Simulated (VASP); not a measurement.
Si5Ge3, 64 atoms in the cell. The typed cell holds 64 atoms: a = 11.028 Å, b = 11.028 Å, c = 11.028 Å, α = 90.00°, β = 90.00°, γ = 90.00°. 

* Program: VASP 6.6.1
* Task: single point
* Functional: PBEsol
* Potentials or basis: VASP PAW PBE potentials, release 64 (Si, Ge_d)
* Cutoff: 520 eV
* k mesh: 1 × 1 × 1, shifted
* Occupations: fermi-dirac, width 0.05 eV
* Spin: no spin polarisation
* Dipole correction: no
* Further INCAR settings: LREAL = Auto; ALGO = Normal; EDIFF = 1e-06; NBANDS = 286; ISYM = 0

Potentials or basis: VASP PAW PBE potentials, release 64 (Si, Ge_d).

Command:

```bash
$ cat potpaw_PBE.64/Si/POTCAR potpaw_PBE.64/Ge_d/POTCAR > POTCAR
$ mpirun -np 4 vasp_std > vasp.out
```

Hardware: 4 MPI ranks on Oxide Virtual Turin-like Processor, with other jobs on the host.

**Question.** Estimate the wall time of this run.

**Answer.** It took 20 min on 4 MPI ranks on Oxide Virtual Turin-like Processor (shared host), peak memory 0.52 GiB a rank. Counts: scf iterations 16, k points 4.
